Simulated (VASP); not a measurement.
# B16P16H (a cell with a defect) in VASP: notebook

Runs on B16P16H (a cell with a defect). Level: PBE. Tasks: single point.

All numbers are computed with VASP 6.6.1; they aren't measurements. Logs are shortened: lines on timing, memory, paths and dates and some standing lists are left out, and cuts for length are marked.

### 1 The cell of the first run

The cell holds a defect, 33 atoms: a = 7.878 Å, b = 7.878 Å, c = 7.878 Å, α = 109.47°, β = 109.47°, γ = 109.47°.

### 2 Single point, PBE

INCAR

```
SYSTEM = B16P16H
  PREC = Accurate
  ENCUT = 420
  EDIFF = 1E-6
  ISMEAR = -1
  SIGMA = 0.01
  LREAL = Auto
  LASPH = .True.
  NELM = 120
  ALGO = Normal
  ISIF = 2
  LWAVE = .False.
  LCHARG = .False.
  GGA = PE
  NELECT = 130.0
  NBANDS = 86
  GGA_COMPAT = .False.
```

KPOINTS

```
regular mesh
0
Gamma
  1 1 1
  0 0 0
```

POSCAR

```
B16P16H
1.0
   -4.5480984000      4.5480984000     -4.5480984000
    4.5480984000      4.5480984000      4.5480984000
    4.5480984000     -4.5480984000     -4.5480984000
B P H
16 16 1
Direct
    0.0006540096     -0.0030329159     -0.0039078970
    0.0004461205      0.2469680515      0.7458004866
    0.0004629407      0.4968706262      0.4959967445
    0.0006679715      0.7470808019      0.2459120058
    0.2505363560     -0.0030473175      0.7460901681
    0.2505957215      0.2468717475      0.4960437971
    0.2460319460      0.4923338950      0.2461876155
    0.2471293277      0.7466971251     -0.0073284474
    0.5005560126      0.0006651131      0.5001532069
    0.5005609597      0.2466183449      0.2459199212
    0.5005539238      0.4929678962     -0.0077933670
    0.5005612895      0.7470945440      0.7465096841
    0.7539779702      0.0001191707      0.2460980176
    0.7505761089      0.2469740980     -0.0038898675
    0.7505159739      0.4968317088      0.7460051876
    0.7550755718      0.7468573019      0.5007067349
    0.0015729651     -0.0036868156      0.7471098251
    0.0011705991      0.2474693599      0.4947922851
   -0.0004626109      0.4952953524      0.2460934003
   -0.0000607946      0.7468554330     -0.0058245222
    0.2515048927     -0.0013991562      0.4978382834
    0.2488247616      0.2458773759      0.2461129689
    0.2550417555      0.5010861243      0.0008553025
    0.2488425712      0.7468731327      0.7454847503
    0.5005555729     -0.0076382472      0.2463327311
    0.5005561225      0.2461057131     -0.0057983574
    0.5005559027      0.4953491112      0.7453132500
    0.5005561225      0.7465686099      0.4914561655
    0.7522764899     -0.0014077312     -0.0027954540
    0.7496098809      0.2476510842      0.7468888536
    0.7522939697      0.4976140138      0.4978490571
    0.7460698300      0.7465985125      0.2463674709
    0.5005427103      0.7400713890      0.2515561229
```

Potentials or basis: VASP PAW PBE potentials, release 64 (B, P, H).

Run with:

```bash
cat potpaw_PBE.64/B/POTCAR potpaw_PBE.64/P/POTCAR potpaw_PBE.64/H/POTCAR > POTCAR
mpirun -np 1 vasp_gam > vasp.out
```

OUTCAR:

```text
SYSTEM = B16P16H
   PREC = Accurate
   ENCUT = 420
   EDIFF = 1E-6
   ISMEAR = -1
   LREAL = Auto
   LASPH = .True.
   NELM = 120
   ISIF = 2
   GGA = PE
   NELECT = 130.0

 ion  position               nearest neighbor table
   1  0.001  0.997  0.996-  22 1.96  17 1.96  20 1.96  29 1.96
   2  0.000  0.247  0.746-  18 1.98  30 1.98  17 1.98  23 2.01
   3  0.000  0.497  0.496-  31 1.96  19 1.96  18 1.96  24 1.96
   4  0.001  0.747  0.246-  20 1.98  21 1.98  19 1.98  32 2.01
   5  0.251  0.997  0.746-  17 1.96  26 1.96  21 1.96  24 1.96
   6  0.251  0.247  0.496-  22 1.96  21 1.96  18 1.96  27 1.96
[... 19 lines left out ...]
  26  0.501  0.246  0.994-  11 1.95  14 1.96   5 1.96  10 1.98
  27  0.501  0.495  0.745-  11 1.95  15 1.96   6 1.96  12 1.98
  28  0.501  0.747  0.491-  33 1.87   9 1.98  16 1.98   7 1.98  12 2.01
  29  0.752  0.999  0.997-  13 1.95   1 1.96  14 1.96  12 1.98
  30  0.750  0.248  0.747-   9 1.95  14 1.96  15 1.96   2 1.98
  31  0.752  0.498  0.498-  16 1.95  15 1.96   3 1.96  10 1.98
  32  0.746  0.747  0.246-  13 1.98  11 1.98  16 1.98   4 2.01
  33  0.501  0.740  0.252-  28 1.87

  LATTYP: Found a body centered cubic cell.
 ALAT       =     9.0961968000

  Lattice vectors:

 A1 = (  -4.5480984000,   4.5480984000,  -4.5480984000)
 A2 = (   4.5480984000,   4.5480984000,   4.5480984000)
 A3 = (   4.5480984000,  -4.5480984000,  -4.5480984000)

Analysis of symmetry for initial positions (statically):
=====================================================================
 Subroutine PRICEL returns:
 Original cell was already a primitive cell.

 Routine SETGRP: Setting up the symmetry group for a
 body centered cubic supercell.

 Subroutine GETGRP returns: Found  1 space group operations
 (whereof  1 operations were pure point group operations)
 out of a pool of 48 trial point group operations.

The static configuration has the point symmetry C_1 .

Analysis of symmetry for dynamics (positions and initial velocities):
=====================================================================
 Subroutine PRICEL returns:
 Original cell was already a primitive cell.

 Routine SETGRP: Setting up the symmetry group for a
 body centered cubic supercell.

 Subroutine GETGRP returns: Found  1 space group operations
 (whereof  1 operations were pure point group operations)
 out of a pool of 48 trial point group operations.

The dynamic configuration has the point symmetry C_1 .

 Subroutine INISYM returns: Found  1 space group operations
 (whereof  1 operations are pure point group operations),
 and found     1 'primitive' translations

----------------------------------------------------------------------------------------

                                     Primitive cell

  volume of cell :     376.3133

  direct lattice vectors                    reciprocal lattice vectors
    -4.548098400  4.548098400 -4.548098400     0.000000000  0.109936056 -0.109936056
     4.548098400  4.548098400  4.548098400     0.109936056  0.109936056  0.000000000
     4.548098400 -4.548098400 -4.548098400     0.109936056  0.000000000 -0.109936056

  length of vectors
     7.877537507  7.877537507  7.877537507     0.155473061  0.155473061  0.155473061

  position of ions in fractional coordinates (direct lattice)
     0.000654010  0.996967084  0.996092103
     0.000446121  0.246968051  0.745800487
     0.000462941  0.496870626  0.495996744
     0.000667972  0.747080802  0.245912006
     0.250536356  0.996952683  0.746090168
     0.250595721  0.246871748  0.496043797
[... 25 lines left out ...]
     0.746069830  0.746598513  0.246367471
     0.500542710  0.740071389  0.251556123

  ion indices of the primitive-cell ions
   primitive index   ion index
                 1           1
                 2           2
                 3           3
                 4           4
                 5           5
                 6           6
[... 25 lines left out ...]
                32          32
                33          33

----------------------------------------------------------------------------------------

 KPOINTS: regular mesh

Automatic generation of k-mesh.
 Grid dimensions read from file:
 generate k-points for:    1    1    1

 Generating k-lattice:

  Cartesian coordinates                     Fractional coordinates (reciprocal lattice)
     0.000000000  0.109936056 -0.109936056     1.000000000  0.000000000  0.000000000
     0.109936056  0.109936056  0.000000000     0.000000000  1.000000000  0.000000000
     0.109936056  0.000000000 -0.109936056     0.000000000  0.000000000  1.000000000

  Length of vectors
     0.155473061  0.155473061  0.155473061

  Shift w.r.t. Gamma in fractional coordinates (k-lattice)
     0.000000000  0.000000000  0.000000000

 Subroutine IBZKPT returns following result:
 ===========================================

 Found      1 irreducible k-points:

 Following reciprocal coordinates:
            Coordinates               Weight
  0.000000  0.000000  0.000000      1.000000
   k-points           NKPTS =      1   k-points in BZ     NKDIM =      1   number of bands    NBANDS=     86
   number of dos      NEDOS =    301   number of ions     NIONS =     33
   total plane-waves  NPLWV = 157464
   dimension x,y,z NGX =    54 NGY =   54 NGZ =   54
   dimension x,y,z NGXF=   108 NGYF=  108 NGZF=  108
   ions per type =              16  16   1
   NGX,Y,Z   is equivalent  to a cutoff of  11.40, 11.40, 11.40 a.u.
   NGXF,Y,Z  is equivalent  to a cutoff of  22.79, 22.79, 22.79 a.u.
 SYSTEM =  B16P16H
   PREC   = accura    normal or accurate (medium, high low for compatibility)
   ISTART =      0    job   : 0-new  1-cont  2-samecut
   ICHARG =      2    charge: 1-file 2-atom 10-const
   ISPIN  =      1    spin polarized calculation?
   LNONCOLLINEAR =      F non collinear calculations
   LSORBIT =      F    spin-orbit coupling
   LASPH  =      T    aspherical Exc in radial PAW
   ENCUT  =  420.0 eV  30.87 Ry    5.56 a.u.  13.16 13.16 13.16*2*pi/ulx,y,z
   NELM   =    120;   NELMIN=  2; NELMDL= -5     # of ELM steps
   EDIFF  = 0.1E-05   stopping-criterion for ELM
   LREAL  =      T    real-space projection
   EDIFFG = 0.1E-04   stopping-criterion for IOM
   NSW    =      0    number of steps for IOM
   IBRION =     -1    ionic relax: 0-MD 1-quasi-New 2-CG
   NFREE  =      0    steps in history (QN), initial steepest desc. (CG)
   ISIF   =      2    stress and relaxation
   ISYM   =      2    0-nonsym 1-usesym 2-fastsym
   POTIM  = 0.5000    time-step for ionic-motion
   TEBEG  =    0.0;   TEEND  =   0.0 temperature during run
   PSTRESS=    0.0 pullay stress
   NELECT =     130.0000    total number of electrons
   NUPDOWN=      -1.0000    fix difference up-down
   EMIN   =  10.00;   EMAX   =-10.00  energy-range for DOS
   EFERMI =   0.00;   METHOD = LEGACY
   ISMEAR =    -1;   SIGMA  =   0.01  broadening in eV -4-tet -1-fermi 0-gaus
   EFERMI_NEDOS =   21; number of points for ismear=-14 and -15
   IALGO  =     38    algorithm
   IMIX   =      4    mixing-type and parameters
     AMIX     =   0.40;   BMIX     =  1.00
     AMIX_MAG =   1.60;   BMIX_MAG =  1.00
  volume/ion in A,a.u.               =      11.40        76.95
  Fermi-wavevector in a.u.,A,eV,Ry     =   1.148699  2.170726 17.953003  1.319509
  Thomas-Fermi vector in A             =   2.285372
   LORBIT       =      0    0 simple, 1 ext, 2 COOP (PROOUT), +10 PAW based schemes
   GGA     = PE    functional components
   LHFCALC =     F    Hartree Fock is set to
   AEXX    =    0.0000 exact exchange contribution
   IVDW    =     0    specifies the selected vdW correction
   LEPSILON=     F    determine dielectric tensor
   LRPA    =     F    only Hartree local field effects (RPA)
 non-spin polarized calculation
  energy-cutoff  :      420.00
  volume of cell :      376.31
 maximum number of plane-waves:      3698
 NGX is ok and might be reduce to    54
   NGX = 27   NGY = 27   NGZ = 27

 number of electron     130.0000001 magnetization

 Free energy of the ion-electron system (eV)
  ---------------------------------------------------
  ext. energy  EPLUGINS =         0.00000000
  ---------------------------------------------------
  free energy    TOTEN  =      -195.70836502 eV

  energy without entropy =     -195.70836502  energy(sigma->0) =     -195.70836502

 E-fermi :   7.6977     XC(G=0): -10.9279

 val. band max:        7.4418259153   @ k =   0.0000   0.0000   0.0000
 cond. band min:       8.7598708006   @ k =   0.0000   0.0000   0.0000
 fundamental gap:      1.3180448853
 Fermi energy:         7.6977122858

 k-point     1 :       0.0000    0.0000    0.0000
  band No.  band energies     occupation
      1      -8.0745      2.00000
      2      -5.6855      2.00000
      3      -5.2935      2.00000
      4      -5.2934      2.00000
      5      -5.2577      2.00000
      6      -5.2537      2.00000
[... 69 lines left out ...]
     76      11.1536      0.00000
     77      11.1568      0.00000
 [bands above 77 left out]

------------------------ aborting loop because EDIFF is reached ----------------------------------------

  FORCE on cell =-STRESS in cart. coord.  units (eV):
  Direction    XX          YY          ZZ          XY          YZ          ZX
  --------------------------------------------------------------------------------------
  -------------------------------------------------------------------------------------
  Total       15.9396941     15.9263903     15.9263451     -0.1302173     -0.0624809     -0.1276576
  in kB       67.8642444     67.8076023     67.8074098     -0.5544082     -0.2660162     -0.5435102
  external PRESSURE =      67.8264188 kB  Pullay stress =       0.0000000 kB

 VOLUME and BASIS-vectors are now :
 -----------------------------------------------------------------------------
  energy-cutoff  :      420.00
  volume of cell :      376.31
      direct lattice vectors                 reciprocal lattice vectors
    -4.548098400  4.548098400 -4.548098400     0.000000000  0.109936056 -0.109936056
     4.548098400  4.548098400  4.548098400     0.109936056  0.109936056  0.000000000
     4.548098400 -4.548098400 -4.548098400     0.109936056  0.000000000 -0.109936056

 POSITION                                       TOTAL-FORCE (eV/Angst)
 -----------------------------------------------------------------------------------
      9.06165      0.00695      0.00101        -0.000951     -0.009743     -0.005856
      4.51318     -2.26671     -2.27077         0.000107     -0.004903     -0.009171
      4.51355      0.00608      0.00187        -0.000908     -0.005802     -0.009652
      4.51319      2.28240      2.27633         0.000133     -0.009078     -0.005070
      6.78807      2.28041      0.00148         0.000285     -0.011161     -0.009287
      2.23912      0.00647     -2.27299         0.003961     -0.006159     -0.010477
[... 25 lines left out ...]
      1.12291      5.66830     -1.11810         0.003638     -0.010227     -0.000099
      2.23350      4.49833     -0.05470         0.016045      0.180706      0.180510
 -----------------------------------------------------------------------------------
    total drift:                               -0.000453      0.000624      0.001154

  FREE ENERGIE OF THE ION-ELECTRON SYSTEM (eV)
  ---------------------------------------------------
  free  energy   TOTEN  =      -195.7083650204 eV

  energy  without entropy=     -195.7083650203  energy(sigma->0) =     -195.70836502
```

Wall time 77 s (1 thread of AMD EPYC 7R13, shared host); peak memory 0.34 GiB.

Results:

```
Free energy   : -195.7084 eV
Largest force : 0.256 eV/Å
```

Forces on the atoms (eV/Å):
```
B   -0.001 -0.010 -0.006
B    0.000 -0.005 -0.009
B   -0.001 -0.006 -0.010
B    0.000 -0.009 -0.005
B    0.000 -0.011 -0.009
B    0.004 -0.006 -0.010
B    0.002 -0.005 -0.006
B    0.005 -0.007 -0.003
B   -0.009 -0.004 -0.005
B    0.002 -0.003 -0.003
B   -0.009 -0.008 -0.009
B   -0.008  0.000  0.000
B    0.005 -0.003 -0.007
B    0.000 -0.009 -0.011
B    0.004 -0.011 -0.006
B    0.002 -0.006 -0.005
P   -0.005 -0.010 -0.005
P   -0.004 -0.002 -0.003
P   -0.005 -0.005 -0.010
P   -0.003 -0.004 -0.003
P    0.002 -0.002 -0.011
P    0.003 -0.010  0.000
P    0.004 -0.001 -0.009
P    0.002 -0.010  0.001
P    0.003 -0.004 -0.003
P   -0.007 -0.004 -0.004
P   -0.006 -0.009 -0.009
P   -0.009  0.004  0.004
P    0.002  0.001 -0.010
P    0.003 -0.010 -0.002
P    0.003 -0.001 -0.011
P    0.004 -0.010  0.000
H    0.016  0.181  0.181
```

Caveat: the k points lie up to 0.98 Å⁻¹ apart; the cell carries a net charge on a neutralising background, which shifts energy and pressure; the cell is charged against a uniform background, so pressure and absolute levels hang on convention.

### 3 Single point, PBE

INCAR

```
PREC = Accurate ; ENCUT = 420
EDIFF = 1E-6 ; ISMEAR = -1
SIGMA = 0.01 ; LREAL = Auto
LASPH = T ; NELM = 120
ALGO = Normal ; ISIF = 2
LWAVE = F ; LCHARG = F
GGA = PE ; NBANDS = 86
NELECT = 130.0 ; GGA_COMPAT = F
```

KPOINTS

```
regular mesh
0
Gamma
  1 1 1
```

POSCAR

```
B16P16H
1.0
   -4.5480984000      4.5480984000     -4.5480984000
    4.5480984000      4.5480984000      4.5480984000
    4.5480984000     -4.5480984000     -4.5480984000
B P H
16 16 1
Direct
    0.0003114488      0.0004848180      0.0023883608
    0.0003372838      0.2533908457      0.7495641475
    0.0007636158      0.5007158596      0.5026021425
    0.0007801063      0.7536252954      0.2497971460
    0.2532073624      0.0005197777      0.7495259997
    0.2477380437      0.2479214170      0.4971299653
    0.2566564963      0.5007305911      0.2497582286
    0.2476940692      0.7481007887     -0.0031171269
    0.5005415010      0.0009206045      0.5025856521
    0.5005450190      0.2568533917      0.2497607572
    0.5005313869      0.5007104728      0.0058676171
    0.5005594206      0.7536216675      0.7500105978
    0.7534595118      0.0009856867      0.2497749389
    0.7479108192      0.2478906349     -0.0031230635
    0.7534343364      0.5007475212      0.7499852026
    0.7443856096      0.7445736003      0.4935843077
    0.0006029993      0.0007776877      0.7497998504
    0.0005871685      0.2507431458      0.4997829423
    0.0004789914      0.5007393859      0.2497473450
    0.0005611136      0.7507270511     -0.0002285571
    0.2505780218      0.0007699921      0.4997650227
    0.2481597584      0.2483513769      0.2497348122
    0.2481777879      0.5007394959     -0.0026027361
    0.2505343772      0.7507311187      0.7497342186
    0.5005665665      0.0006687410      0.2497416283
    0.5005500760      0.2483578631     -0.0026105416
    0.5005778899      0.5007619228      0.7497150897
    0.5005417209      0.7530874882      0.5021305168
    0.7505654451      0.0007611973     -0.0002342737
    0.7505354326      0.2507253361      0.7497195971
    0.7529236834      0.5007339991      0.5021297472
    0.7529015863      0.7530943042      0.2497304148
    0.5006154880      0.5007105827      0.2498042918
```

Potentials or basis: VASP PAW PBE potentials, release 64 (B, P, H).

Run with:

```bash
cat potpaw_PBE.64/B/POTCAR potpaw_PBE.64/P/POTCAR potpaw_PBE.64/H/POTCAR > POTCAR
mpirun -np 1 vasp_gam > vasp.out
```

Wall time 87 s (1 thread of AMD EPYC 7R13, shared host); peak memory 0.34 GiB.

Results (log left out):

```yaml
Free_energy: -195.2699 eV
Largest_force: 0.007 eV/Å
```

Forces in eV/Å, atoms in the order of the input:
```
B    0.001  0.002 -0.001
B   -0.001  0.002  0.001
B    0.002 -0.002  0.000
B   -0.001  0.001  0.003
B    0.001  0.001 -0.001
B   -0.002 -0.002  0.002
B   -0.003  0.003 -0.003
B   -0.002 -0.002 -0.001
B    0.001 -0.001 -0.001
B    0.004  0.004  0.004
B    0.004 -0.003 -0.003
B   -0.002  0.002  0.002
B   -0.002 -0.002  0.000
B    0.000 -0.002  0.001
B   -0.001  0.001  0.001
B   -0.003 -0.003  0.002
P    0.003  0.002 -0.002
P    0.002  0.001  0.001
P    0.002 -0.002  0.001
P    0.003  0.000  0.000
P   -0.001 -0.001 -0.001
P   -0.001 -0.003  0.000
P    0.000  0.001  0.003
P    0.000 -0.001  0.000
P   -0.002 -0.003 -0.003
P   -0.004  0.000 -0.001
P   -0.002  0.002  0.002
P    0.003  0.000  0.000
P    0.000  0.000  0.000
P    0.000 -0.002 -0.001
P   -0.001  0.000 -0.003
P    0.001  0.004  0.000
H    0.001  0.000  0.001
```

Levels at points of the mesh, in eV from the Fermi level:
```tsv
k point	band 61	band 62	band 63	band 64	band 65	band 66	band 67	band 68	band 69	band 70
(0.00, 0.00, 0.00)	-2.16	-0.53	-0.31	-0.31	-0.31	0.96	0.96	0.96	1.37	1.37
```

Caveat: the k points lie up to 0.98 Å⁻¹ apart; the cell carries a net charge on a neutralising background, which shifts energy and pressure; the cell is charged against a uniform background, so pressure and absolute levels hang on convention.
